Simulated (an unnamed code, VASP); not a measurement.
# Mn in VASP and in the unnamed code

```
Mn
1.0
     4.44917    0.00000    0.00000
     0.00000    4.44917    0.00000
     0.00000    0.00000    4.44917
Mn
8
Direct
  0.00000 0.00000 0.00000
  0.50000 0.50000 0.50000
  0.25000 0.00000 0.50000
  0.75000 0.00000 0.50000
  0.50000 0.25000 0.00000
  0.50000 0.75000 0.00000
  0.00000 0.50000 0.25000
  0.00000 0.50000 0.75000
```

Alike in both runs: functional RPBE; k mesh 6 × 6 × 6; occupations fermi-dirac, width 0.05 eV; collinear spin.

The unnamed code relaxed the structure, and its values are those at the end. VASP's run is a single point on that final structure, the one shown.

|  | VASP | unnamed code |
| --- | --- | --- |
| version | VASP 6.6.1 | unnamed code |
| potentials or method | VASP PAW PBE potentials, release 64 (Mn_pv) | plane waves (420 eV) with PAW, scalar-relativistic |
| plane-wave cutoff (eV) | 540 | 420 |
| valence electrons in the cell | 104 | 120 |

The unnamed code gave:

- pressure (GPa): 0.0
- net moment per atom (μB): 0.14
- size of the moment on the site where the two differ most (μB): 0.36

Question: What did VASP give for the same quantities?

Answer: Pressure (GPa): 0.3; net moment per atom (μB): 0.14; size of the moment on the site where the two differ most (μB): 0.41.

VASP's potentials were made for PBE, not for RPBE. Site moments also hang on the region over which each program counts them. VASP's potentials hold 104 valence electrons a cell and the unnamed code's 120, so a difference there can come from the potentials and not from the codes. The unnamed code's warnings: seeded moment not kept.

How long it took:

|  | VASP | unnamed code |
| --- | --- | --- |
| wall time | not given | 61 s |
| run on | 4 cores (one MPI rank each) | 4 threads |
| processor | Intel Xeon Platinum 8375C (Ice Lake) | Intel Xeon 6975P-C (Granite Rapids) |
| launch command | `mpirun -np 4 vasp_std > vasp.out` | `dft run input.yaml --threads 4 --pin off --max-ram 8192MiB --backend cpu --events-out ev --progress --plain --runs-dir out` |

Each time is that of a single run on a host shared with other jobs, which can slow it. The unnamed code's time covers its whole relaxation, of 7 steps. The unnamed code was a development build. These times show the scale of the cost.
